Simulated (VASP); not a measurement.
# ZnO (P6_3mc) in VASP: a series of runs

Runs on ZnO. Level: LDA. Tasks: elastic constants.

All numbers are computed with VASP 6.6.1; they aren't measurements. Logs are shortened: lines on timing, memory, paths and dates and some standing lists are left out, and cuts for length are marked.

**1. The cell of the first run**

Symmetry: P6_3mc, No. 186, hexagonal system. The conventional cell has a = 3.181 Å, b = 3.181 Å, c = 5.142 Å, α = 90.00°, β = 90.00°, γ = 120.00°. Zn (site symmetry 3m) has 4 O at 1.94 to 1.95 Å within 2.6 Å. O (site symmetry 3m) has 4 Zn at 1.94 to 1.95 Å within 2.6 Å.

**2. Elastic constants, LDA**

INCAR reads:

```
SYSTEM = ZnO
PREC     = Accurate       ! precision mode
ENCUT    = 600            ! plane-wave cutoff, eV
EDIFF    = 1E-8           ! SCF threshold, eV
ISMEAR   = 0              ! smearing method
SIGMA    = 0.01           ! smearing width, eV
LREAL    = .FALSE.        ! projectors in reciprocal space
LASPH    = .TRUE.         ! aspherical terms in the spheres
NELM     = 80             ! most SCF steps
ALGO     = Normal         ! electronic algorithm
ISIF     = 3              ! what is computed and relaxed
LWAVE    = .FALSE.        ! write WAVECAR
LCHARG   = .TRUE.         ! write CHGCAR
IBRION   = 6              ! ionic algorithm
NFREE    = 2            
POTIM    = 0.015          ! step
NSW      = 1              ! ionic steps
```

KPOINTS reads:

```
regular mesh
0
G
  8 8 4
  0 0 0
```

POSCAR reads:

```
ZnO
1.0
    3.1805078030      0.0000000000      0.0000000000
   -1.5902539015      2.7544005543      0.0000000000
    0.0000000000      0.0000000000      5.1418750520
Zn O
2 2
Direct
    0.3333333333      0.6666666667      0.5002872504
    0.6666666667      0.3333333333      0.0002872504
    0.6666666667      0.3333333333      0.3787227496
    0.3333333333      0.6666666667      0.8787227496
```

Potentials or basis: VASP PAW LDA potentials, release 64 (Zn, O).

Launch:

```
$ cat potpaw_LDA.64/Zn/POTCAR potpaw_LDA.64/O/POTCAR > POTCAR
$ mpirun -np 1 vasp_std > vasp.out
```

OUTCAR:

```text
SYSTEM = ZnO
   PREC = Accurate
   ENCUT = 600
   EDIFF = 1E-8
   ISMEAR = 0
   LREAL = .FALSE.
   LASPH = .TRUE.
   NELM = 80
   ISIF = 3
   IBRION = 6
   NFREE = 2
   POTIM = 0.015
   NSW = 1

 ion  position               nearest neighbor table
   1  0.333  0.667  0.500-   3 1.94   3 1.94   3 1.94   4 1.95
   2  0.667  0.333  0.000-   4 1.94   4 1.94   4 1.94   3 1.95
   3  0.667  0.333  0.379-   1 1.94   1 1.94   1 1.94   2 1.95
   4  0.333  0.667  0.879-   2 1.94   2 1.94   2 1.94   1 1.95

  LATTYP: Found a hexagonal cell.
 ALAT       =     3.1805078030
 C/A-ratio  =     1.6166836777

  Lattice vectors:

 A1 = (   3.1805078030,   0.0000000000,   0.0000000000)
 A2 = (  -1.5902539015,   2.7544005543,   0.0000000000)
 A3 = (   0.0000000000,   0.0000000000,   5.1418750520)

Analysis of symmetry for initial positions (statically):
=====================================================================
 Subroutine PRICEL returns:
 Original cell was already a primitive cell.

 Routine SETGRP: Setting up the symmetry group for a
 hexagonal supercell.

 Subroutine GETGRP returns: Found 12 space group operations
 (whereof  6 operations were pure point group operations)
 out of a pool of 24 trial point group operations.

The static configuration has the point symmetry C_3v.
 The point group associated with its full space group is C_6v.

Analysis of symmetry for dynamics (positions and initial velocities):
=====================================================================
 Subroutine PRICEL returns:
 Original cell was already a primitive cell.

 Routine SETGRP: Setting up the symmetry group for a
 hexagonal supercell.

[... 370 lines left out ...]
      1     -16.8680      2.00000
      2     -16.0127      2.00000
      3      -4.7778      2.00000
      4      -4.6480      2.00000
      5      -4.6480      2.00000
      6      -4.6317      2.00000
[... 589 lines left out ...]
     21      10.2164      0.00000
     22      10.2913      0.00000

 [... further k-points ...]

------------------------ aborting loop because EDIFF is reached ----------------------------------------

  FORCE on cell =-STRESS in cart. coord.  units (eV):
  Direction    XX          YY          ZZ          XY          YZ          ZX
  --------------------------------------------------------------------------------------
  -------------------------------------------------------------------------------------
  Total        0.5159974      0.5159974      0.7670285     -0.0000000     -0.0000000      0.0000000
  in kB       18.3532519     18.3532519     27.2820502     -0.0000000     -0.0000000      0.0000000
  external PRESSURE =      21.3295180 kB  Pullay stress =       0.0000000 kB
[... 19 lines left out ...]
  FREE ENERGIE OF THE ION-ELECTRON SYSTEM (eV)
  ---------------------------------------------------
  free  energy   TOTEN  =       -21.1562831938 eV

  energy  without entropy=      -21.1562831938  energy(sigma->0) =      -21.15628319

 INTERNAL STRAIN TENSORS FROM STRAINED CELLS
 ============================================

 INTERNAL STRAIN TENSOR FOR ION    1 for displacements in x,y,z  (eV/Angst):
          X           Y           Z          XY          YZ          ZX
  --------------------------------------------------------------------------------
  x    -0.00000     0.00000     0.00000    -8.58327    -0.00000    -5.48135
  y    -8.61645     8.64691    -0.00000    -0.00008    -5.48011    -0.00000
  z    -5.57855    -5.58668    10.89924     0.00091     0.00032     0.00004

 INTERNAL STRAIN TENSORS FROM DISPLACED ATOMS
 ============================================

 INTERNAL STRAIN TENSOR FOR ION    1 for displacements in x,y,z  (eV/Angst):
          X           Y           Z          XY          YZ          ZX
  --------------------------------------------------------------------------------
  x     0.00000     0.00000    -0.00000    -8.59556     0.00000    -5.48179
  y    -8.59556     8.59556     0.00000     0.00000    -5.48179     0.00000
  z    -5.52879    -5.52879    10.86568     0.00000     0.00000     0.00000

 INTERNAL STRAIN TENSOR FOR ION    4 for displacements in x,y,z  (eV/Angst):
          X           Y           Z          XY          YZ          ZX
  --------------------------------------------------------------------------------
  x     0.00000     0.00000     0.00000    -9.58557     0.00000     5.48761
  y    -9.58557     9.58557    -0.00000     0.00000     5.48761     0.00000
  z     5.59240     5.59240   -10.82384     0.00000     0.00000     0.00000

 Eigenvectors and eigenvalues of the dynamical matrix
 ----------------------------------------------------

   1 f  =   16.971386 THz   106.634363 2PiTHz  566.104499 cm-1    70.187981 meV
             X         Y         Z           dx          dy          dz
     -0.000000  1.836267  2.572415    -0.000000    0.000000   -0.104104
      1.590254  0.918134  0.001477     0.000000   -0.000000    0.104104
      1.590254  0.918134  1.947345     0.000000   -0.000000   -0.699401
     -0.000000  1.836267  4.518283    -0.000000    0.000000    0.699401
[... 71 lines left out ...]
  12 f/i=    0.001079 THz     0.006779 2PiTHz    0.035988 cm-1     0.004462 meV
             X         Y         Z           dx          dy          dz
     -0.000000  1.836267  2.572415     0.581128   -0.253045    0.000000
      1.590254  0.918134  0.001477     0.581128   -0.253045    0.000000
      1.590254  0.918134  1.947345     0.287398   -0.125144    0.000000
     -0.000000  1.836267  4.518283     0.287398   -0.125144    0.000000

--------------------------------------------------------------------------------------------------------

 ELASTIC MODULI CONTR FROM IONIC RELAXATION (kBar)
 Direction    XX          YY          ZZ          XY          YZ          ZX
 --------------------------------------------------------------------------------
 XX        -918.4055    354.8161    549.5805     -0.0000      0.0000     -0.0000
 YY         354.8161   -918.4055    549.5805      0.0000     -0.0000      0.0000
 ZZ         549.5805    549.5805  -1071.8397      0.0000      0.0000     -0.0000
 XY          -0.0000      0.0000      0.0000   -636.6108     -0.0000     -0.0000
 YZ           0.0000     -0.0000      0.0000     -0.0000   -250.4430     -0.0000
 ZX          -0.0000      0.0000     -0.0000     -0.0000     -0.0000   -250.4430
 --------------------------------------------------------------------------------

 TOTAL ELASTIC MODULI (kBar)
 Direction    XX          YY          ZZ          XY          YZ          ZX
 --------------------------------------------------------------------------------
 XX        2245.5502   1472.7979   1325.9407     -0.0000      0.0000     -0.0000
 YY        1472.7979   2245.5502   1325.9407      0.0000     -0.0000      0.0000
 ZZ        1325.9407   1325.9407   2430.8024      0.0000      0.0000     -0.0000
 XY          -0.0000      0.0000      0.0000    386.3762     -0.0000     -0.0000
 YZ           0.0000     -0.0000      0.0000     -0.0000    356.6444     -0.0000
 ZX          -0.0000      0.0000     -0.0000     -0.0000     -0.0000    356.6444
 --------------------------------------------------------------------------------
```

OSZICAR:

```text
N       E                     dE             d eps       ncg     rms          rms(c)
DAV:   1     0.303507354691E+03    0.30351E+03   -0.20580E+04  1320   0.267E+03
DAV:   2     0.771513340360E+01   -0.29579E+03   -0.28358E+03  1416   0.474E+02
[... 271 lines left out ...]
DAV:   4    -0.211562697665E+02    0.14439E-03   -0.83164E-04  2320   0.588E-01    0.238E-02
DAV:   5    -0.211562849606E+02   -0.15194E-04   -0.29734E-04  1624   0.255E-01    0.252E-02
DAV:   6    -0.211562842703E+02    0.69035E-06   -0.11689E-05  1904   0.702E-02    0.119E-02
DAV:   7    -0.211562832755E+02    0.99480E-06   -0.40789E-06  2372   0.448E-02    0.535E-03
DAV:   8    -0.211562831971E+02    0.78378E-07   -0.11873E-06  1984   0.231E-02    0.139E-03
DAV:   9    -0.211562831993E+02   -0.21873E-08   -0.30494E-07  2144   0.710E-03    0.681E-04
DAV:  10    -0.211562831938E+02    0.54970E-08   -0.33444E-08  1194   0.298E-03
  21 F= -.21156283E+02 E0= -.21156283E+02  d E =-.412836E-78
```

stdout:

```text
POSCAR found type information on POSCAR ZnO
 POSCAR found :  2 types and       4 ions
 scaLAPACK will be used
 LDA part: xc-table for (Slater(with rela. corr.)+CA(PZ))
 , standard interpolation
 POSCAR, INCAR and KPOINTS ok, starting setup
 FFT: planning ... GRIDC
 FFT: planning ... GRID_SOFT
 FFT: planning ... GRID
 WAVECAR not read
 entering main loop
 Found     4 degrees of freedom:
 Adding 6 more for cell shape distortion
 Finite differences POTIM= 0.01500 DOF=  10
 bond charge predicted
 Finite differences progress:
 bond charge predicted
 Finite differences progress:
 bond charge predicted
 Finite differences progress:
 bond charge predicted
 Finite differences progress:
 bond charge predicted
 Finite differences progress:
 bond charge predicted
 Finite differences progress:
 bond charge predicted
 Finite differences progress:
 bond charge predicted
 Finite differences progress:
 bond charge predicted
 Finite differences progress:
 bond charge predicted
 Finite differences progress:
 bond charge predicted
 Finite differences progress:
 bond charge predicted
 Finite differences progress:
 bond charge predicted
 Finite differences progress:
 bond charge predicted
 Finite differences progress:
 bond charge predicted
 Finite differences progress:
 bond charge predicted
 Finite differences progress:
 bond charge predicted
 Finite differences progress:
 bond charge predicted
 Finite differences progress:
 bond charge predicted
 Finite differences progress:
 bond charge predicted
 Finite differences progress:
```

It took 25 min on 1 thread of Intel Xeon Platinum 8259CL at 2.50GHz (Skylake/Cascade Lake), shared host; peak memory 0.34 GiB.

Results:

| Property | Result |
| --- | --- |
| Voigt bulk modulus | 171 GPa |
| Highest phonon frequency at Γ, LO-TO splitting left out | 566 cm⁻¹ |

Phonon frequencies in cm⁻¹ (negative: imaginary):
| q point | frequencies |
| --- | --- |
| (0.000, 0.000, 0.000) | 0 0 0 87 87 266 406 425 425 459 459 566 |

Elastic tensor in Voigt notation (GPa, in the Cartesian axes of the cell as first typed):
```
227 149 135   0   0   0
149 227 135   0   0   0
135 135 245   0   0   0
  0   0   0  36   0   0
  0   0   0   0  36   0
  0   0   0   0   0  39
```

Clamped-ion elastic tensor (GPa):
```
319 114  80   0   0   0
114 319  80   0   0   0
 80  80 352   0   0   0
  0   0   0  61   0   0
  0   0   0   0  61   0
  0   0   0   0   0 102
```

On the elastic constants: the cell is under a pressure of 2.1 GPa, the mean of the first three numbers on OUTCAR's first "in kB" line. That line isn't among those quoted here. By the convention of its IBRION = 6 tables, VASP leaves the pressure out of the nine constants of the upper-left block (C11, C12, …, C33). The slopes of stress against strain, which give the moduli and decide stability, include it. So 2.1 GPa was added to those nine, and the others, such as C44, are unchanged. That makes C11 227 GPa in place of 225, and the Voigt bulk modulus 171 GPa in place of 169. The table in the OUTCAR excerpt is as VASP printed it.

Caveat: the cell is under stress, which shifts elastic constants.

**3. Elastic constants, LDA**

This run uses another cell than the first one, of 11.33 Å³/atom.

INCAR reads:

```
PREC     = Accurate       # precision mode
ENCUT    = 600            # plane-wave cutoff, eV
EDIFF    = 1E-8           # SCF threshold, eV
ISMEAR   = 0              # smearing method
SIGMA    = 0.01           # smearing width, eV
LREAL    = F              # projectors in reciprocal space
LASPH    = T              # aspherical terms in the spheres
NELM     = 60             # most SCF steps
ALGO     = Normal         # electronic algorithm
ISIF     = 3              # what is computed and relaxed
LWAVE    = F              # write WAVECAR
LCHARG   = F              # write CHGCAR
NBANDS   = 26             # bands
IBRION   = 6              # ionic algorithm
NFREE    = 2            
POTIM    = 0.015          # step
NSW      = 1              # ionic steps
```

KPOINTS reads:

```
Automatic mesh
0
Gamma
  8 8 4
```

POSCAR reads:

```
ZnO
1.0
    3.1871169014      0.0000000000      0.0000000000
   -1.5935584507      2.7601242015      0.0000000000
    0.0000000000      0.0000000000      5.1524951181
Zn O
2 2
Direct
    0.3333333333      0.6666666667      0.5002882381
    0.6666666667      0.3333333333      0.0002882381
    0.6666666667      0.3333333333      0.3787217619
    0.3333333333      0.6666666667      0.8787217619
```

Potentials or basis: VASP PAW LDA potentials, release 64 (Zn, O).

Launch:

```
$ cat potpaw_LDA.64/Zn/POTCAR potpaw_LDA.64/O/POTCAR > POTCAR
$ mpirun -np 1 vasp_std > vasp.out
```

It took 30 min on 1 thread of Intel Xeon Platinum 8259CL at 2.50GHz (Skylake/Cascade Lake), shared host; peak memory 0.36 GiB.

It converged, with:

```yaml
Voigt_bulk_modulus: 166 GPa
Highest_phonon_frequency_at_Γ_LO-TO_splitting_left_out: 561 cm⁻¹
```

Phonon frequencies in cm⁻¹ (negative: imaginary):
| q point | frequencies |
| --- | --- |
| (0.000, 0.000, 0.000) | 0 0 0 89 89 264 401 420 420 453 453 561 |

Elastic tensor in Voigt notation (GPa, in the Cartesian axes of the cell as first typed):
```
223 144 129   0   0   0
144 223 129   0   0   0
129 129 242   0   0   0
  0   0   0  36   0   0
  0   0   0   0  36   0
  0   0   0   0   0  40
```

Clamped-ion elastic tensor (GPa):
```
311 110  77   0   0   0
110 311  77   0   0   0
 77  77 344   0   0   0
  0   0   0  60   0   0
  0   0   0   0  60   0
  0   0   0   0   0 100
```

On the elastic constants: here the cell is under a pressure of 1.1 GPa, so 1.1 GPa was added to the nine constants of the upper-left block (C11, C12, …, C33). That makes C11 223 GPa in place of 222, and the Voigt bulk modulus 166 GPa in place of 165.

Caveat: the cell is under stress, which shifts elastic constants.

**4. Elastic constants, LDA**

This run uses another cell than the first one, of 11.07 Å³/atom.

INCAR reads:

```
PREC = Accurate
ENCUT = 600
EDIFF = 1E-8
ISMEAR = 0
SIGMA = 0.01
LREAL = F
LASPH = T
NELM = 80
ALGO = Normal
ISIF = 3
LWAVE = F
LCHARG = F
GGA = CA
IBRION = 6
NFREE = 2
POTIM = 0.015
NSW = 1
```

KPOINTS is that of step 3.

POSCAR reads:

```
ZnO
1.0
    3.1618164783      0.0000000000      0.0000000000
   -1.5809082391      2.7382133923      0.0000000000
    0.0000000000      0.0000000000      5.1129051037
Zn O
2 2
Direct
    0.3333333333      0.6666666667      0.5003517218
    0.6666666667      0.3333333333      0.0003517218
    0.6666666667      0.3333333333      0.3786582782
    0.3333333333      0.6666666667      0.8786582782
```

Launch:

```
$ cat potpaw_LDA.64/Zn/POTCAR potpaw_LDA.64/O/POTCAR > POTCAR
$ mpirun -np 1 vasp_std > vasp.out
```

Run time: 35 min. Hardware: 1 thread of Intel Xeon 8259CL, shared host; peak memory 0.35 GiB.

It converged, with:

* Voigt bulk modulus: 185 GPa
* Highest phonon frequency at Γ, LO-TO splitting left out: 580 cm⁻¹

Phonon frequencies in cm⁻¹ (negative: imaginary):
```csv
q point,frequencies
"(0.000, 0.000, 0.000)",0 0 0 84 84 270 421 440 440 474 474 580
```

Elastic tensor in Voigt notation (GPa, in the Cartesian axes of the cell as first typed):
```
236 165 151   0   0   0
165 236 151   0   0   0
151 151 255   0   0   0
  0   0   0  33   0   0
  0   0   0   0  33   0
  0   0   0   0   0  36
```

Clamped-ion elastic tensor (GPa):
```
340 126  88   0   0   0
126 340  88   0   0   0
 88  88 379   0   0   0
  0   0   0  62   0   0
  0   0   0   0  62   0
  0   0   0   0   0 107
```

On the elastic constants: here the cell is under a pressure of 5.2 GPa, so 5.2 GPa was added to the nine constants of the upper-left block (C11, C12, …, C33). That makes C11 236 GPa in place of 231, and the Voigt bulk modulus 185 GPa in place of 179.

Caveat: the cell is under stress, which shifts elastic constants.

**5. Elastic constants, LDA**

This run uses another cell than the first one, of 11.19 Å³/atom.

INCAR reads:

```
  PREC = Accurate
  ENCUT = 600
  EDIFF = 1E-8
  ISMEAR = 0
  SIGMA = 0.01
  LREAL = False
  LASPH = True
  NELM = 100
  ALGO = Normal
  ISIF = 3
  LWAVE = False
  LCHARG = False
  IBRION = 6
  NFREE = 2
  POTIM = 0.015
  NSW = 1
```

KPOINTS is that of step 4.

POSCAR reads:

```
ZnO
1.0
    3.1742426808      0.0000000000      0.0000000000
   -1.5871213404      2.7489747994      0.0000000000
    0.0000000000      0.0000000000      5.1314855694
Zn O
2 2
Direct
    0.3333333333      0.6666666667      0.5002774510
    0.6666666667      0.3333333333      0.0002774510
    0.6666666667      0.3333333333      0.3787325490
    0.3333333333      0.6666666667      0.8787325490
```

Launch:

```
$ cat potpaw_LDA.64/Zn/POTCAR potpaw_LDA.64/O/POTCAR > POTCAR
$ mpirun -np 1 vasp_std > vasp.out
```

It took 30 min on 1 thread of Intel Xeon 8259CL, shared host; peak memory 0.35 GiB.

The run converged. Its results:

```yaml
Voigt_bulk_modulus: 175 GPa
Highest_phonon_frequency_at_Γ_LO-TO_splitting_left_out: 571 cm⁻¹
```

Phonon frequencies in cm⁻¹ (negative: imaginary):
```tsv
q point	frequencies
(0.000, 0.000, 0.000)	0 0 0 86 86 267 411 430 430 464 464 571
```

Elastic tensor in Voigt notation (GPa, in the Cartesian axes of the cell as first typed):
```
230 154 140   0   0   0
154 230 140   0   0   0
140 140 248   0   0   0
  0   0   0  35   0   0
  0   0   0   0  35   0
  0   0   0   0   0  38
```

Clamped-ion elastic tensor (GPa):
```
326 118  82   0   0   0
118 326  82   0   0   0
 82  82 361   0   0   0
  0   0   0  61   0   0
  0   0   0   0  61   0
  0   0   0   0   0 104
```

On the elastic constants: here the cell is under a pressure of 3.2 GPa, so 3.2 GPa was added to the nine constants of the upper-left block (C11, C12, …, C33). That makes C11 230 GPa in place of 227, and the Voigt bulk modulus 175 GPa in place of 172.

Caveat: the cell is under stress, which shifts elastic constants.
